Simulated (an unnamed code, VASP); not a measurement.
**Two plane-wave programs on AlGa3N4**

```
Al Ga N
1.0
     4.35371    0.00000    0.00000
     0.00000    4.35371    0.00000
     0.00000    0.00000    4.57698
Al Ga N
1 3 4
Direct
  0.00000 0.00000 0.00000
  0.50000 0.50000 0.00000
  0.50000 0.00000 0.50000
  0.00000 0.50000 0.50000
  0.75535 0.75535 0.24465
  0.75535 0.24465 0.75535
  0.24465 0.75535 0.75535
  0.24465 0.24465 0.24465
```

Change from the starting cell: strain -0.025 along x and y, +0.025 along z, atoms carried along.

Alike in both runs: task single point; functional r2SCAN; k mesh 6 × 6 × 6; occupations gaussian, width 0.05 eV; no spin polarisation.

|  | VASP | unnamed code |
| --- | --- | --- |
| version | VASP 6.6.1 | unnamed code |
| potentials or method | VASP PAW PBE potentials, release 64 (Al, Ga_d, N_h) | scalar-relativistic, plane waves, PAW |
| plane-wave cutoff (eV) | 910 | 500 |
| valence electrons in the cell | 62 | 62 |

|  | VASP | unnamed code | unnamed code less VASP |
| --- | --- | --- | --- |
| gap on the k mesh at the Fermi level (eV) | 2.91 | 2.91 | +0.003 |
| least direct gap on the mesh (eV) | 2.91 | 2.91 | +0.003 |
| rms of the force components (eV/Å) | 0.042 | 0.021 | -0.0205 |

VASP's potentials were made for PBE, not for r2SCAN. Atom by atom the forces differ by 0.035 eV/Å (rms over components). With one functional, cell and mesh, what is left measures potentials, basis and numerics.

Noted on VASP's run: the cutoff is under 1.25 times that of the potentials, so the pressure is a little rough.

Run times:

- unnamed code: 13 s of wall time on 2 threads of an Arm Neoverse V2, started by `dft run input.yaml --threads 2 --pin off --max-ram 5120MiB --backend cpu --events-out ev --progress --plain --runs-dir out`.

Each time is that of a single run on a host shared with other jobs, which can slow it. A time includes anything else that the run computed. The unnamed code was a development build. These times show the scale of the cost.
